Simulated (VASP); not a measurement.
## TaN: single point with PBEsol+D3(BJ)

Crystal: TaN.

```xyz
6
Lattice="5.1910 0.0000 0.0000 -2.5955 4.4955 0.0000 0.0000 0.0000 2.9080" Properties=species:S:1:pos:R:3 pbc="T T T"
Ta    0.0000    0.0000    0.0000
Ta    0.0000    2.9970    1.4540
Ta    2.5955    1.4985    1.4540
N     2.5955    0.0000    0.0000
N     1.2977    2.2478    0.0000
N    -1.2977    2.2478    0.0000
```

```
Program             : VASP 6.6.1
Task                : single point
Functional          : PBEsol
Dispersion          : D3(BJ)
Potentials or basis : VASP PAW PBE potentials, release 64 (Ta_pv, N)
Cutoff              : 600 eV
k mesh              : 5 × 5 × 7
Occupations         : methfessel-paxton, width 0.15 eV
Spin                : no spin polarisation
```

```
Pressure                   : -4.5 GPa
Band gap on the k mesh     : zero (bands 24 and 25 overlap by 2.05 eV)
Dispersion energy per atom : -0.437 eV
```

Stress tensor (GPa, compression positive):
```
-3.47  0.00  0.00
 0.00 -3.47  0.00
 0.00  0.00 -6.53
```

Levels at points of the mesh, in eV from the Fermi level:
| k point | band 20 | band 21 | band 22 | band 23 | band 24 | band 25 | band 26 | band 27 | band 28 | band 29 |
| --- | --- | --- | --- | --- | --- | --- | --- | --- | --- | --- |
| (0.00, 0.00, 0.00) | -3.25 | -3.25 | -2.74 | -2.34 | -1.51 | -1.51 | 0.56 | 0.56 | 0.97 | 1.94 |

It took 63 s on 1 thread of Intel(R) Xeon(R) Processor (Emerald Rapids), with other jobs on the host, peak memory 0.22 GiB.

Caveat: three body term missing; the cell stands under tension; the PAW data sets were made with another functional, which shifts forces and pressure a little; spin-orbit coupling is left out, which moves the levels of the heavy elements.
